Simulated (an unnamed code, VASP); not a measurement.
# Ga24BN24Cl3 in VASP and in the unnamed code

```
Ga N B Cl
1.0
     9.56700    0.00000    0.00000
     0.00000   10.37000    0.00000
     0.00000    0.00000   19.18234
Ga N B Cl
24 24 1 3
Direct
  0.16667 0.00000 0.13033
  0.00000 0.25000 0.17832
  0.00336 0.00421 0.28045
  0.16785 0.26731 0.31128
  0.16667 0.50000 0.13033
  0.00000 0.75000 0.17832
  0.00025 0.50286 0.28199
  0.16796 0.76652 0.31231
  0.50000 0.00000 0.13033
  0.33333 0.25000 0.17832
  0.33128 0.00512 0.27822
  0.49736 0.26530 0.31724
  0.50000 0.50000 0.13033
  0.33333 0.75000 0.17832
  0.33363 0.50363 0.28089
  0.49587 0.75538 0.32291
  0.83333 0.00000 0.13033
  0.66667 0.25000 0.17832
  0.67298 0.00567 0.27741
  0.83267 0.26753 0.31204
  0.83333 0.50000 0.13033
  0.66667 0.75000 0.17832
  0.66547 0.50298 0.28218
  0.83283 0.76568 0.31137
  0.16667 0.18850 0.13033
  0.00000 0.43850 0.17832
  0.00005 0.18972 0.28101
  0.16748 0.44208 0.32204
  0.16667 0.68850 0.13033
  0.00000 0.93850 0.17832
  0.00061 0.68863 0.28133
  0.16928 0.94206 0.32110
  0.50000 0.18850 0.13033
  0.33333 0.43850 0.17832
  0.33400 0.18981 0.27790
  0.49892 0.44211 0.32289
  0.50000 0.68850 0.13033
  0.33333 0.93850 0.17832
  0.33403 0.69067 0.27846
  0.50429 0.94449 0.32592
  0.83333 0.18850 0.13033
  0.66667 0.43850 0.17832
  0.66462 0.19000 0.28156
  0.83300 0.44244 0.32227
  0.83333 0.68850 0.13033
  0.66667 0.93850 0.17832
  0.66285 0.69039 0.28287
  0.83624 0.94079 0.31712
  0.50818 0.96789 0.40216
  0.40939 0.79043 0.43832
  0.67025 0.95931 0.45114
  0.40942 0.11246 0.43401
```

Alike in both runs: task single point; functional LDA; k mesh 1 × 1 × 1; occupations gaussian, width 0.03 eV; no spin polarisation.

|  | VASP | unnamed code |
| --- | --- | --- |
| version | VASP 6.6.1 | unnamed code |
| potentials or method | VASP PAW LDA potentials, release 64 (Ga_d, N, B, Cl) | scalar-relativistic, plane waves, PAW |
| plane-wave cutoff (eV) | 520 | 420 |
| valence electrons in the cell | 456 | 456 |

VASP gave:

```
rms of the force components (eV/Å) : 0.726
```

Problem. What did the unnamed code give for the same quantities?

Solution. rms of the force components (eV/Å): 0.741.

LDA's correlation is that of Perdew and Zunger in VASP and of Perdew and Wang (1992) in the unnamed code.

How long it took:

|  | VASP | unnamed code |
| --- | --- | --- |
| wall time | not given | 1.7 s |
| run on | 1 core | 4 threads |
| processor | Intel Xeon 8259CL | AMD EPYC 7R13 (Zen 3) |
| GPUs | none | 1 NVIDIA H100 GPU |
| launch command | `mpirun -np 1 vasp_gam > vasp.out` | not recorded |

Each run was timed once on a shared host, so it is rough. A time includes anything else that the run computed. The unnamed code was a development build.
